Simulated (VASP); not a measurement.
Set up this calculation in VASP 6.6.1, as the native input.

- Task: single point
- Functional: PBE
- Potentials or basis: VASP PAW PBE potentials, release 64 (Sn_d, O)
- Cutoff: 520 eV
- k mesh: 6 × 6 × 10
- Occupations: gaussian, width 0.05 eV
- Spin: no spin polarisation
- Dipole correction: no
- Further INCAR settings: ALGO = Normal; EDIFF = 1e-06; NBANDS = 35

The structure of SnO2 lies in POSCAR:

```
SnO2
1.0
    4.9350617960      0.0000000000      0.0000000000
    0.0000000000      4.9350757635      0.0000000000
    0.0000000000      0.0000000000      3.2225953528
Sn O
2 4
Direct
    0.5000000000      0.5000000000      0.5000000000
    0.0000000000      0.0000000000      0.0000000000
    0.3076582237      0.3076790619      0.0000000000
    0.8076582237      0.1923209381      0.5000000000
    0.1923417763      0.8076790619      0.5000000000
    0.6923417763      0.6923209381      0.0000000000
```

These files were run (other wordings do the same):

INCAR

```
ALGO = Normal
EDIFF = 1E-6
ENCUT = 520
GGA = PE
ISIF = 2
ISMEAR = 0
LASPH = T
LCHARG = F
LREAL = F
LWAVE = F
NBANDS = 35
NELM = 80
PREC = Accurate
SIGMA = 0.05
```

KPOINTS

```
k-points
0
Gamma
  6 6 10
```

Potentials or basis: VASP PAW PBE potentials, release 64 (Sn_d, O).

Run with:

```sh
$ cat potpaw_PBE.64/Sn_d/POTCAR potpaw_PBE.64/O/POTCAR > POTCAR
$ mpirun -np 1 vasp_std > vasp.out
```

It gave:

```json
{
 "Pressure": "-4.7 GPa",
 "Largest force": "0.029 eV/Å",
 "Band gap on the k mesh": "0.40 eV"
}
```

Caveat: the cell stands under tension; semilocal functionals underestimate gaps, and a narrow one can read as zero; spin-orbit coupling is left out, which moves the levels of the heavy elements.

Wall time 81 s on 1 thread of Intel(R) Xeon(R) 6975P-C (Granite Rapids) (shared host), peak memory 0.33 GiB.
